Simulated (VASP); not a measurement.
# NiO (Fmm2) in VASP: relaxation of cell and atoms with PBE

Aim: the relaxation of cell and atoms of NiO with PBE.

Everything below comes from runs of VASP 6.6.1. Logs are shortened: lines on timing, memory, paths and dates and some standing lists are left out, and cuts for length are marked.

**1. The cell of the first run**

It takes space group Fmm2 (No. 42, orthorhombic). The conventional cell has a = 3.524 Å, b = 6.648 Å, c = 4.514 Å, α = 90.00°, β = 90.00°, γ = 90.00°. Within 2.4 Å of Ni (site symmetry mm2) lie 3 O at 1.81 to 1.85 Å. Within 2.4 Å of O (site symmetry mm2) lie 3 Ni at 1.81 to 1.85 Å.

The cell was generated, and may not be a known phase.

**2. Relaxation of cell and atoms, PBE**

File INCAR:

```
SYSTEM = NiO
  PREC = Accurate
  ENCUT = 600
  EDIFF = 1E-6
  ISMEAR = 0
  SIGMA = 0.1
  LREAL = .FALSE.
  LASPH = .TRUE.
  NELM = 60
  ALGO = Normal
  ISIF = 3
  LWAVE = .FALSE.
  LCHARG = .FALSE.
  GGA = PE
  IBRION = 2
  NSW = 100
  EDIFFG = -0.01
```

File KPOINTS:

```
regular mesh
0
G
  22 22 22
  0 0 0
```

File POSCAR:

```
NiO
1.0
    0.0000000000      3.3238413156      2.2570261674
    1.7618239388      0.0000000000      2.2570261674
    1.7618239388      3.3238413156      0.0000000000
Ni O
1 1
Direct
    0.7526826363      0.7526826363      0.2473173637
    0.3431247037      0.3431247037      0.6568752963
```

Potentials or basis: VASP PAW PBE potentials, release 64 (Ni, O).

On the command line:

```bash
$ cat potpaw_PBE.64/Ni/POTCAR potpaw_PBE.64/O/POTCAR > POTCAR
$ mpirun -np 1 vasp_std > vasp.out
```

OUTCAR:

```text
SYSTEM = NiO
   PREC = Accurate
   ENCUT = 600
   EDIFF = 1E-6
   ISMEAR = 0
   LREAL = .FALSE.
   LASPH = .TRUE.
   NELM = 60
   ISIF = 3
   GGA = PE
   IBRION = 2
   NSW = 100
   EDIFFG = -0.01

 ion  position               nearest neighbor table
   1  0.753  0.753  0.247-   2 1.81   2 1.81   2 1.85
   2  0.343  0.343  0.657-   1 1.81   1 1.81   1 1.85

  LATTYP: Found a face centered orthorhombic cell.
 ALAT       =     3.5236478776
 B/A-ratio  =     1.2810736179
 C/A-ratio  =     1.8865910733

  Lattice vectors:

 A1 = (  -0.0000000000,   3.3238413156,   2.2570261674)
 A2 = (  -1.7618239388,   3.3238413156,   0.0000000000)
 A3 = (  -1.7618239388,   0.0000000000,   2.2570261674)

Analysis of symmetry for initial positions (statically):
=====================================================================
 Subroutine PRICEL returns:
 Original cell was already a primitive cell.

 Routine SETGRP: Setting up the symmetry group for a
 face centered orthorhombic supercell.

 Subroutine GETGRP returns: Found  4 space group operations
 (whereof  4 operations were pure point group operations)
 out of a pool of  8 trial point group operations.

The static configuration has the point symmetry C_2v.

Analysis of symmetry for dynamics (positions and initial velocities):
=====================================================================
 Subroutine PRICEL returns:
 Original cell was already a primitive cell.

 Routine SETGRP: Setting up the symmetry group for a
 face centered orthorhombic supercell.

 Subroutine GETGRP returns: Found  4 space group operations
 (whereof  4 operations were pure point group operations)
 out of a pool of  8 trial point group operations.

The dynamic configuration has the point symmetry C_2v.

 Subroutine INISYM returns: Found  4 space group operations
 (whereof  4 operations are pure point group operations),
 and found     1 'primitive' translations

----------------------------------------------------------------------------------------

                                     Primitive cell

  volume of cell :      26.4344

  direct lattice vectors                    reciprocal lattice vectors
     0.000000000  3.323841316  2.257026167    -0.283796802  0.150428361  0.221530440
     1.761823939  0.000000000  2.257026167     0.283796802 -0.150428361  0.221530440
     1.761823939  3.323841316  0.000000000     0.283796802  0.150428361 -0.221530440

  length of vectors
     4.017721769  2.863248280  3.761907054     0.390185920  0.390185920  0.390185920

  position of ions in fractional coordinates (direct lattice)
     0.752682636  0.752682636  0.247317364
     0.343124704  0.343124704  0.656875296

  ion indices of the primitive-cell ions
   primitive index   ion index
                 1           1
                 2           2

----------------------------------------------------------------------------------------

 KPOINTS: regular mesh

Automatic generation of k-mesh.
 Grid dimensions read from file:
 generate k-points for:   22   22   22

 Generating k-lattice:

  Cartesian coordinates                     Fractional coordinates (reciprocal lattice)
    -0.012899855  0.006837653  0.010069565     0.045454545  0.000000000  0.000000000
     0.012899855 -0.006837653  0.010069565    -0.000000000  0.045454545 -0.000000000
     0.012899855  0.006837653 -0.010069565     0.000000000  0.000000000  0.045454545

  Length of vectors
     0.017735724  0.017735724  0.017735724

  Shift w.r.t. Gamma in fractional coordinates (k-lattice)
     0.000000000  0.000000000  0.000000000

 Subroutine IBZKPT returns following result:
 ===========================================

 Found   1530 irreducible k-points:

 Following reciprocal coordinates:
            Coordinates               Weight
  0.000000  0.000000  0.000000      1.000000
  0.045455  0.000000  0.000000      8.000000
  0.090909  0.000000  0.000000      8.000000
  0.136364  0.000000 -0.000000      8.000000
  0.181818  0.000000 -0.000000      8.000000
  0.227273  0.000000 -0.000000      8.000000
[... 16 lines left out ...]
  0.500000  0.045455  0.000000      8.000000
 -0.454545  0.045455  0.000000      8.000000
 [... further k-points ...]
   k-points           NKPTS =   1530   k-points in BZ     NKDIM =   1530   number of bands    NBANDS=     12
   number of dos      NEDOS =    301   number of ions     NIONS =      2
   total plane-waves  NPLWV =  23040
   dimension x,y,z NGX =    32 NGY =   24 NGZ =   30
   dimension x,y,z NGXF=    64 NGYF=   48 NGZF=   60
   ions per type =               1   1
   NGX,Y,Z   is equivalent  to a cutoff of  13.24, 13.93, 13.26 a.u.
   NGXF,Y,Z  is equivalent  to a cutoff of  26.48, 27.87, 26.52 a.u.
 SYSTEM =  NiO
   PREC   = accura    normal or accurate (medium, high low for compatibility)
   ISTART =      0    job   : 0-new  1-cont  2-samecut
   ICHARG =      2    charge: 1-file 2-atom 10-const
   ISPIN  =      1    spin polarized calculation?
   LNONCOLLINEAR =      F non collinear calculations
   LSORBIT =      F    spin-orbit coupling
   LASPH  =      T    aspherical Exc in radial PAW
   ENCUT  =  600.0 eV  44.10 Ry    6.64 a.u.   8.02  5.72  7.51*2*pi/ulx,y,z
   NELM   =     60;   NELMIN=  2; NELMDL= -5     # of ELM steps
   EDIFF  = 0.1E-05   stopping-criterion for ELM
   LREAL  =      F    real-space projection
   EDIFFG = -.1E-01   stopping-criterion for IOM
   NSW    =    100    number of steps for IOM
   IBRION =      2    ionic relax: 0-MD 1-quasi-New 2-CG
   NFREE  =      1    steps in history (QN), initial steepest desc. (CG)
   ISIF   =      3    stress and relaxation
   ISYM   =      2    0-nonsym 1-usesym 2-fastsym
   POTIM  = 0.5000    time-step for ionic-motion
   TEBEG  =    0.0;   TEEND  =   0.0 temperature during run
   PSTRESS=    0.0 pullay stress
   NELECT =      16.0000    total number of electrons
   NUPDOWN=      -1.0000    fix difference up-down
   EMIN   =  10.00;   EMAX   =-10.00  energy-range for DOS
   EFERMI =   0.00;   METHOD = LEGACY
   ISMEAR =     0;   SIGMA  =   0.10  broadening in eV -4-tet -1-fermi 0-gaus
   EFERMI_NEDOS =   21; number of points for ismear=-14 and -15
   IALGO  =     38    algorithm
   IMIX   =      4    mixing-type and parameters
     AMIX     =   0.40;   BMIX     =  1.00
     AMIX_MAG =   1.60;   BMIX_MAG =  1.00
  volume/ion in A,a.u.               =      13.22        89.19
  Fermi-wavevector in a.u.,A,eV,Ry     =   1.384815  2.616921 26.092057  1.917712
  Thomas-Fermi vector in A             =   2.509284
   LORBIT       =      0    0 simple, 1 ext, 2 COOP (PROOUT), +10 PAW based schemes
   GGA     = PE    functional components
   LHFCALC =     F    Hartree Fock is set to
   AEXX    =    0.0000 exact exchange contribution
   IVDW    =     0    specifies the selected vdW correction
   LEPSILON=     F    determine dielectric tensor
   LRPA    =     F    only Hartree local field effects (RPA)
 conjugate gradient relaxation of ions
 non-spin polarized calculation
 Gauss-broadening in eV      SIGMA  =   0.10
  energy-cutoff  :      600.00
  volume of cell :       26.43
 maximum number of plane-waves:       901
   NGX = 15   NGY = 11   NGZ = 15

--------------------------------------- Ionic step        1  -------------------------------------------

 number of electron      16.0000004 magnetization

 Free energy of the ion-electron system (eV)
  ---------------------------------------------------
  ext. energy  EPLUGINS =         0.00000000
  ---------------------------------------------------
  free energy    TOTEN  =       -11.22111943 eV

  energy without entropy =      -11.20878429  energy(sigma->0) =      -11.21495186

------------------------ aborting loop because EDIFF is reached ----------------------------------------

  FORCE on cell =-STRESS in cart. coord.  units (eV):
  Direction    XX          YY          ZZ          XY          YZ          ZX
  --------------------------------------------------------------------------------------
  -------------------------------------------------------------------------------------
  Total        0.1747086     -0.0158015      0.0291792      0.0000000      0.0000000      0.0000000
  in kB       10.5890126     -0.9577248      1.7685380      0.0000000      0.0000000      0.0000000
  external PRESSURE =       3.7999419 kB  Pullay stress =       0.0000000 kB
[... 201 lines left out ...]
  energy  without entropy=      -11.2094511103  energy(sigma->0) =      -11.21567585

--------------------------------------- Ionic step        7  -------------------------------------------

 number of electron      16.0000004 magnetization

 Free energy of the ion-electron system (eV)
  ---------------------------------------------------
  ext. energy  EPLUGINS =         0.00000000
  ---------------------------------------------------
  free energy    TOTEN  =       -11.22192630 eV

  energy without entropy =      -11.20951260  energy(sigma->0) =      -11.21571945

 E-fermi :   3.7603     XC(G=0): -10.1949

 val. band max:        3.7599079399   @ k =  -0.2273   0.2273   0.2273
 cond. band min:       3.7625685531   @ k =  -0.0909   0.3182   0.2727
 fundamental gap:      0.0026606132
 Fermi energy:         3.7602648544

 k-point     1 :       0.0000    0.0000    0.0000
  band No.  band energies     occupation
      1     -16.0645      2.00000
      2      -1.8651      2.00000
      3      -1.3305      2.00000
      4       0.1185      2.00000
      5       1.7811      2.00000
      6       2.3850      2.00000
      7       2.8005      2.00000
      8       3.1284      2.00000
      9       4.0474      0.00005
     10       5.9410      0.00000
     11      15.9071      0.00000
     12      16.7301      0.00000
[... 331 lines left out ...]
 k-point    24 :      -0.4545    0.0455    0.0000
  band No.  band energies     occupation
      1     -15.2217      2.00000
      2      -3.7996      2.00000
      3      -1.8957      2.00000
      4      -1.0065      2.00000
      5       2.3659      2.00000
      6       2.6332      2.00000
      7       3.0767      2.00000
      8       3.9153      0.02834
      9       4.4419      0.00000
     10       9.1637      0.00000
     11      12.0309      0.00000
     12      14.3559      0.00000

 [... further k-points ...]

------------------------ aborting loop because EDIFF is reached ----------------------------------------

  FORCE on cell =-STRESS in cart. coord.  units (eV):
  Direction    XX          YY          ZZ          XY          YZ          ZX
  --------------------------------------------------------------------------------------
  -------------------------------------------------------------------------------------
  Total       -0.0024726     -0.0152380      0.0041395      0.0000000      0.0000000      0.0000000
  in kB       -0.1504803     -0.9273621      0.2519258      0.0000000      0.0000000      0.0000000
  external PRESSURE =      -0.2753055 kB  Pullay stress =       0.0000000 kB
[... 17 lines left out ...]
  FREE ENERGIE OF THE ION-ELECTRON SYSTEM (eV)
  ---------------------------------------------------
  free  energy   TOTEN  =       -11.2219263017 eV

  energy  without entropy=      -11.2095125989  energy(sigma->0) =      -11.21571945

 reached required accuracy - stopping structural energy minimisation
```

It took 15 min on 1 thread of Intel Xeon 6975P-C (Granite Rapids), shared host; peak memory 0.77 GiB.

Results:

- Free energy: -11.2219 eV
- Relaxed volume: 13.16 Å³/atom
- Relaxed cell: a = 4.004 Å, b = 2.857 Å, c = 3.758 Å, α = 73.06°, β = 43.05°, γ = 63.89°
- Space group after relaxing (to 0.1 Å): Fmm2 (No. 42)
- Energy gained by relaxing: 0.4 meV/atom
- Ionic steps: 7
- Pressure after relaxing: 0.0 GPa
- Largest force after relaxing: 0.007 eV/Å
- Band gap on the k mesh: zero (bands 8 and 9 overlap by 1.01 eV)

Forces in eV/Å, atoms in the order of the input:
```
Ni   0.000  0.000  0.007
O    0.000  0.000 -0.007
```

The path:
| step | energy change (eV) | largest force (eV/Å) | pressure (GPa) | volume (Å³) |
| --- | --- | --- | --- | --- |
| 1 | 0.0000 | 0.0795 | 0.38 | 26.43 |
| 2 | -0.0001 | 0.0270 | -0.92 | 26.55 |
| 3 | -0.0004 | 0.0228 | -0.33 | 26.50 |
| 4 | -0.0006 | 0.0012 | -0.17 | 26.43 |
| 5 | -0.0007 | 0.0258 | -0.02 | 26.35 |
| 6 | -0.0008 | 0.0274 | -0.07 | 26.31 |
| 7 | -0.0008 | 0.0066 | -0.03 | 26.33 |

Final structure:
```
CELL_PARAMETERS angstrom
0.00000 3.31605 2.24395
1.76899 0.00000 2.24395
1.76899 3.31605 0.00000
ATOMIC_POSITIONS crystal
Ni 0.75402 0.75402 0.24598
O 0.34179 0.34179 0.65821
```

Caveat: the run has no spin polarisation; semilocal functionals often make such compounds metallic where correlation or magnetic order opens a gap, which also shifts bond lengths. Spin polarisation is off, so any magnetic state and its effect on volume and gap are missing.
